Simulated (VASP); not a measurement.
# SnO (Cmc2_1) in VASP: single point with LDA

Aim: the single point of SnO with LDA.

Program: VASP 6.6.1. These are calculated values, not measurements. Logs are shortened: lines on timing, memory, paths and dates and some standing lists are left out, and cuts for length are marked.

**1. The cell of the first run**

It takes space group Cmc2_1 (No. 36, orthorhombic). The conventional cell has a = 3.355 Å, b = 22.696 Å, c = 4.222 Å, α = 90.00°, β = 90.00°, γ = 90.00°. Sn (site symmetry m) has 3 O at 2.15 to 2.16 Å within 2.8 Å. Within 2.8 Å of Sn (site symmetry m) lie 3 O at 2.15 to 2.16 Å. O (site symmetry m) has 3 Sn at 2.15 to 2.16 Å within 2.8 Å. Within 2.8 Å of O (site symmetry m) lie 3 Sn at 2.15 to 2.16 Å.

**2. Single point, LDA (the part above a cut slid along it)**

The input, INCAR:

```
PREC = Accurate
ENCUT = 520
EDIFF = 1E-7
ISMEAR = 0
SIGMA = 0.05
LREAL = F
LASPH = T
NELM = 80
ALGO = Normal
ISIF = 2
LWAVE = F
LCHARG = F
GGA = CA
ISYM = 0
NBANDS = 50
```

The input, KPOINTS:

```
regular mesh
0
Gamma
  6 8 3
```

The input, POSCAR:

```
SnO
1.0
    0.0000000000      0.0000000000     -4.2219700000
   -3.3550050000      0.0000000000      0.0000000000
   -1.6775025000     11.3482080000      0.0000000000
Sn O
4 4
Direct
    0.4868560000     -0.4329772500      0.8659545000
    0.4868560000     -0.1829772500      0.3659545000
    0.9868560000      0.4329772500      0.1340455000
    0.9868560000      0.1829772500      0.6340455000
    0.2631430000     -0.0978125000      0.1956250000
    0.2631430000     -0.3478125000      0.6956250000
    0.7631430000      0.0978125000      0.8043750000
    0.7631430000      0.3478125000      0.3043750000
```

Potentials or basis: VASP PAW LDA potentials, release 64 (Sn_d, O).

Run with:

```sh
cat potpaw_LDA.64/Sn_d/POTCAR potpaw_LDA.64/O/POTCAR > POTCAR
mpirun -np 1 vasp_std > vasp.out
```

OUTCAR:

```text
PREC = Accurate
   ENCUT = 520
   EDIFF = 1E-7
   ISMEAR = 0
   LREAL = F
   LASPH = T
   NELM = 80
   ISIF = 2
   GGA = CA
   ISYM = 0

 ion  position               nearest neighbor table
   1  0.487  0.567  0.866-   6 2.15   7 2.16   7 2.16   3 3.70   3 3.70
   2  0.487  0.817  0.366-   5 2.15   8 2.16   8 2.16
   3  0.987  0.433  0.134-   8 2.15   5 2.16   5 2.16   1 3.70   1 3.70
   4  0.987  0.183  0.634-   7 2.15   6 2.16   6 2.16
   5  0.263  0.902  0.196-   2 2.15   3 2.16   3 2.16
   6  0.263  0.652  0.696-   1 2.15   4 2.16   4 2.16
   7  0.763  0.098  0.804-   4 2.15   1 2.16   1 2.16
   8  0.763  0.348  0.304-   3 2.15   2 2.16   2 2.16

IMPORTANT INFORMATION: All symmetrisations will be switched off!
NOSYMM: (Re-)initialisation of all symmetry stuff for point group C_1.

----------------------------------------------------------------------------------------

                                     Primitive cell

  volume of cell :     160.7443

  direct lattice vectors                    reciprocal lattice vectors
     0.000000000  0.000000000 -4.221970000     0.000000000  0.000000000 -0.236856254
    -3.355005000  0.000000000  0.000000000    -0.298062149 -0.044059820  0.000000000
    -1.677502500 11.348208000  0.000000000     0.000000000  0.088119640  0.000000000

  length of vectors
     4.221970000  3.355005000 11.471522979     0.236856254  0.301301033  0.088119640

  position of ions in fractional coordinates (direct lattice)
     0.486856000  0.567022750  0.865954500
     0.486856000  0.817022750  0.365954500
     0.986856000  0.432977250  0.134045500
     0.986856000  0.182977250  0.634045500
     0.263143000  0.902187500  0.195625000
     0.263143000  0.652187500  0.695625000
     0.763143000  0.097812500  0.804375000
     0.763143000  0.347812500  0.304375000

  ion indices of the primitive-cell ions
   primitive index   ion index
                 1           1
                 2           2
                 3           3
                 4           4
                 5           5
                 6           6
                 7           7
                 8           8

----------------------------------------------------------------------------------------

 KPOINTS: regular mesh

Automatic generation of k-mesh.
 Grid dimensions read from file:
 generate k-points for:    6    8    3

 Generating k-lattice:

  Cartesian coordinates                     Fractional coordinates (reciprocal lattice)
     0.000000000  0.000000000 -0.039476042     0.166666667  0.000000000  0.000000000
    -0.037257769 -0.005507477  0.000000000     0.000000000  0.125000000  0.000000000
     0.000000000  0.029373213  0.000000000     0.000000000  0.000000000  0.333333333

  Length of vectors
     0.039476042  0.037662629  0.029373213

  Shift w.r.t. Gamma in fractional coordinates (k-lattice)
     0.000000000  0.000000000  0.000000000

 -----------------------------------------------------------------------------
|                                                                             |
|           W    W    AA    RRRRR   N    N  II  N    N   GGGG   !!!           |
|           W    W   A  A   R    R  NN   N  II  NN   N  G    G  !!!           |
|           W    W  A    A  R    R  N N  N  II  N N  N  G       !!!           |
|           W WW W  AAAAAA  RRRRR   N  N N  II  N  N N  G  GGG   !            |
|           WW  WW  A    A  R   R   N   NN  II  N   NN  G    G                |
|           W    W  A    A  R    R  N    N  II  N    N   GGGG   !!!           |
|                                                                             |
|     Your reciprocal lattice and k-lattice belong to different lattice       |
|     classes:                                                                |
|                                                                             |
|        The reciprocal lattice is base centered orthorhombic,                |
|        whereas your k-lattice is simple monoclinic.                         |
|                                                                             |
|     Results are often still useful ...                                      |
|                                                                             |
 -----------------------------------------------------------------------------

 WARNING: IBZKPT: internal override: KBLOWUP is changed to .FALSE.
      ... skipping the blow-up phase ...

 Subroutine IBZKPT returns following result:
 ===========================================

 Found     74 irreducible k-points:

 Following reciprocal coordinates:
            Coordinates               Weight
  0.000000  0.000000  0.000000      1.000000
  0.166667  0.000000  0.000000      2.000000
  0.333333  0.000000  0.000000      2.000000
  0.500000  0.000000  0.000000      1.000000
  0.000000  0.125000 -0.000000      2.000000
  0.166667  0.125000 -0.000000      2.000000
[... 16 lines left out ...]
  0.000000  0.500000 -0.000000      1.000000
  0.166667  0.500000 -0.000000      2.000000
 [... further k-points ...]
   k-points           NKPTS =     74   k-points in BZ     NKDIM =     74   number of bands    NBANDS=     50
   number of dos      NEDOS =    301   number of ions     NIONS =      8
   total plane-waves  NPLWV =  80640
   dimension x,y,z NGX =    32 NGY =   28 NGZ =   90
   dimension x,y,z NGXF=    64 NGYF=   56 NGZF=  180
   ions per type =               4   4
   NGX,Y,Z   is equivalent  to a cutoff of  12.60, 13.87, 13.04 a.u.
   NGXF,Y,Z  is equivalent  to a cutoff of  25.20, 27.75, 26.09 a.u.
 SYSTEM =  unknown system
   PREC   = accura    normal or accurate (medium, high low for compatibility)
   ISTART =      0    job   : 0-new  1-cont  2-samecut
   ICHARG =      2    charge: 1-file 2-atom 10-const
   ISPIN  =      1    spin polarized calculation?
   LNONCOLLINEAR =      F non collinear calculations
   LSORBIT =      F    spin-orbit coupling
   LASPH  =      T    aspherical Exc in radial PAW
   ENCUT  =  520.0 eV  38.22 Ry    6.18 a.u.   7.85  6.24 21.33*2*pi/ulx,y,z
   NELM   =     80;   NELMIN=  2; NELMDL= -5     # of ELM steps
   EDIFF  = 0.1E-06   stopping-criterion for ELM
   LREAL  =      F    real-space projection
   EDIFFG = 0.1E-05   stopping-criterion for IOM
   NSW    =      0    number of steps for IOM
   IBRION =     -1    ionic relax: 0-MD 1-quasi-New 2-CG
   NFREE  =      0    steps in history (QN), initial steepest desc. (CG)
   ISIF   =      2    stress and relaxation
   ISYM   =      0    0-nonsym 1-usesym 2-fastsym
   POTIM  = 0.5000    time-step for ionic-motion
   TEBEG  =    0.0;   TEEND  =   0.0 temperature during run
   PSTRESS=    0.0 pullay stress
   NELECT =      80.0000    total number of electrons
   NUPDOWN=      -1.0000    fix difference up-down
   EMIN   =  10.00;   EMAX   =-10.00  energy-range for DOS
   EFERMI =   0.00;   METHOD = LEGACY
   ISMEAR =     0;   SIGMA  =   0.05  broadening in eV -4-tet -1-fermi 0-gaus
   EFERMI_NEDOS =   21; number of points for ismear=-14 and -15
   IALGO  =     38    algorithm
   IMIX   =      4    mixing-type and parameters
     AMIX     =   0.40;   BMIX     =  1.00
     AMIX_MAG =   1.60;   BMIX_MAG =  1.00
  volume/ion in A,a.u.               =      20.09       135.59
  Fermi-wavevector in a.u.,A,eV,Ry     =   1.297357  2.451650 22.900458  1.683136
  Thomas-Fermi vector in A             =   2.428755
   LORBIT       =      0    0 simple, 1 ext, 2 COOP (PROOUT), +10 PAW based schemes
   GGA     = CA    functional components
   LHFCALC =     F    Hartree Fock is set to
   AEXX    =    0.0000 exact exchange contribution
   IVDW    =     0    specifies the selected vdW correction
   LEPSILON=     F    determine dielectric tensor
   LRPA    =     F    only Hartree local field effects (RPA)
 non-spin polarized calculation
 Gauss-broadening in eV      SIGMA  =   0.05
  energy-cutoff  :      520.00
  volume of cell :      160.74
 maximum number of plane-waves:      4348
   NGX = 15   NGY = 13   NGZ = 43

 number of electron      79.9999998 magnetization

 Free energy of the ion-electron system (eV)
  ---------------------------------------------------
  ext. energy  EPLUGINS =         0.00000000
  ---------------------------------------------------
  free energy    TOTEN  =       -50.33801610 eV

  energy without entropy =      -50.33801610  energy(sigma->0) =      -50.33801610

 E-fermi :   5.0022     XC(G=0):  -9.9549

 val. band max:        4.7895209994   @ k =   0.0000   0.5000   0.3333
 cond. band min:       5.7225441159   @ k =   0.0000   0.5000   0.3333
 fundamental gap:      0.9330231164
 Fermi energy:         5.0022227342

 k-point     1 :       0.0000    0.0000    0.0000
  band No.  band energies     occupation
      1     -16.5443      2.00000
      2     -16.5388      2.00000
      3     -16.2412      2.00000
      4     -16.2390      2.00000
      5     -16.1511      2.00000
      6     -16.1421      2.00000
[... 42 lines left out ...]
     49      11.6471      0.00000
     50      11.6583      0.00000

 k-point     2 :       0.1667    0.0000    0.0000
  band No.  band energies     occupation
      1     -16.5288      2.00000
      2     -16.5242      2.00000
      3     -16.2632      2.00000
      4     -16.2616      2.00000
      5     -16.1458      2.00000
      6     -16.1385      2.00000
[... 42 lines left out ...]
     49      11.7061      0.00000
     50      11.7165      0.00000

 k-point     3 :       0.3333    0.0000    0.0000
  band No.  band energies     occupation
      1     -16.4829      2.00000
      2     -16.4805      2.00000
      3     -16.3278      2.00000
      4     -16.3278      2.00000
      5     -16.1332      2.00000
      6     -16.1306      2.00000
[... 1102 lines left out ...]
     49      11.0715      0.00000
     50      11.2172      0.00000

 k-point    24 :       0.1667    0.5000   -0.0000
  band No.  band energies     occupation
      1     -16.5112      2.00000
      2     -16.5087      2.00000
      3     -16.5037      2.00000
      4     -16.5023      2.00000
      5     -16.1233      2.00000
      6     -16.1197      2.00000
[... 42 lines left out ...]
     49      11.1172      0.00000
     50      11.1458      0.00000

 [... further k-points ...]

------------------------ aborting loop because EDIFF is reached ----------------------------------------

  FORCE on cell =-STRESS in cart. coord.  units (eV):
  Direction    XX          YY          ZZ          XY          YZ          ZX
  --------------------------------------------------------------------------------------
  -------------------------------------------------------------------------------------
  Total       -5.9838695     -4.6364335     -4.1971684      0.0001511      0.0000069     -0.0000029
  in kB      -59.6426718    -46.2124518    -41.8341914      0.0015056      0.0000687     -0.0000287
  external PRESSURE =     -49.2297717 kB  Pullay stress =       0.0000000 kB

 VOLUME and BASIS-vectors are now :
 -----------------------------------------------------------------------------
  energy-cutoff  :      520.00
  volume of cell :      160.74
      direct lattice vectors                 reciprocal lattice vectors
     0.000000000  0.000000000 -4.221970000     0.000000000  0.000000000 -0.236856254
    -3.355005000  0.000000000  0.000000000    -0.298062149 -0.044059820  0.000000000
    -1.677502500 11.348208000  0.000000000     0.000000000  0.088119640  0.000000000

 POSITION                                       TOTAL-FORCE (eV/Angst)
 -----------------------------------------------------------------------------------
     -3.35500      9.82703     -2.05549        -0.000310     -0.674484     -0.189482
     -3.35501      4.15293     -2.05549        -0.000325     -0.593330     -0.214854
     -1.67750      1.52118     -4.16648         0.000309      0.674464     -0.189480
     -1.67750      7.19528     -4.16648         0.000326      0.593340     -0.214857
     -3.35500      2.21999     -1.11098        -0.000093      0.050629      0.179325
     -3.35500      7.89410     -1.11098        -0.000097      0.120875      0.225018
     -1.67750      9.12821     -3.22197         0.000093     -0.050618      0.179320
     -1.67750      3.45411     -3.22197         0.000097     -0.120875      0.225009
 -----------------------------------------------------------------------------------
    total drift:                                0.000000     -0.000026      0.001340

  FREE ENERGIE OF THE ION-ELECTRON SYSTEM (eV)
  ---------------------------------------------------
  free  energy   TOTEN  =       -50.3380160991 eV

  energy  without entropy=      -50.3380160991  energy(sigma->0) =      -50.33801610
```

Run time: 13 min. Hardware: 1 thread of Intel Xeon 8481C, shared host; peak memory 0.51 GiB.

What came out:

* Free energy: -50.3380 eV
* Pressure: -4.9 GPa
* Largest force: 0.701 eV/Å
* Band gap on the k mesh: 0.93 eV

Forces in eV/Å, atoms in the order of the input:
```
Sn   0.000 -0.674 -0.189
Sn   0.000 -0.593 -0.215
Sn   0.000  0.674 -0.189
Sn   0.000  0.593 -0.215
O    0.000  0.051  0.179
O    0.000  0.121  0.225
O    0.000 -0.051  0.179
O    0.000 -0.121  0.225
```

Stress tensor (GPa, compression positive):
```
-5.96  0.00  0.00
 0.00 -4.62  0.00
 0.00  0.00 -4.18
```

Levels at points of the mesh, in eV from the valence-band top:
| k point | band 38 | band 39 | band 40 | band 41 | band 42 | band 43 |
| --- | --- | --- | --- | --- | --- | --- |
| (0.00, 0.00, 0.00) | -1.84 | -1.67 | -0.21 | 2.32 | 2.84 | 2.99 |
| (0.50, 0.00, 0.00) | -1.94 | -1.78 | -1.78 | 1.61 | 1.61 | 2.34 |
| (0.00, 0.50, 0.00) | -1.35 | -1.32 | 0.00 | 0.93 | 1.85 | 1.99 |
| (0.50, 0.50, 0.00) | -1.26 | -0.91 | -0.91 | 1.87 | 1.87 | 2.47 |

Caveat: the cell differs from its parent crystal (the part above a cut slid along it); the cell stands under tension; spin-orbit coupling is left out, which moves the levels of the heavy elements.
